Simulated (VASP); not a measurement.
CoSi2, 9 atoms in the cell. It takes space group Fm-3m (No. 225, cubic). The conventional cell has a = 5.313 Å, b = 5.313 Å, c = 5.313 Å, α = 90.00°, β = 90.00°, γ = 90.00°. Co (site symmetry m-3m) has 8 Si at 2.30 Å within 3.0 Å. Si (site symmetry -43m) has 4 Co at 2.30 Å and 6 Si at 2.66 Å within 3.0 Å. 

```yaml
Program: VASP 6.6.1
Task: single point
Functional: PBEsol
Potentials_or_basis: VASP PAW PBE potentials, release 64 (Co, Si)
Cutoff: 520 eV
k_mesh: 14 × 14 × 5
Occupations: gaussian, width 0.15 eV
Spin: no spin polarisation
Dipole_correction: no
Further_INCAR_settings: ALGO = Normal; EDIFF = 1e-06; NBANDS = 36
```

Potentials or basis: VASP PAW PBE potentials, release 64 (Co, Si).

Launch:

```sh
$ cat potpaw_PBE.64/Co/POTCAR potpaw_PBE.64/Si/POTCAR > POTCAR
$ mpirun -np 1 vasp_std > vasp.out
```

Hardware: 1 thread of Intel(R) Xeon(R) Platinum 8259CL CPU @ 2.50GHz (Skylake/Cascade Lake), on a shared host.

Q: Estimate the wall time of this run.

A: Run time: 7.5 min on 1 thread of Intel(R) Xeon(R) Platinum 8259CL CPU @ 2.50GHz (Skylake/Cascade Lake), on a shared host, peak memory 0.44 GiB. Counts: scf iterations 16, k points 104.
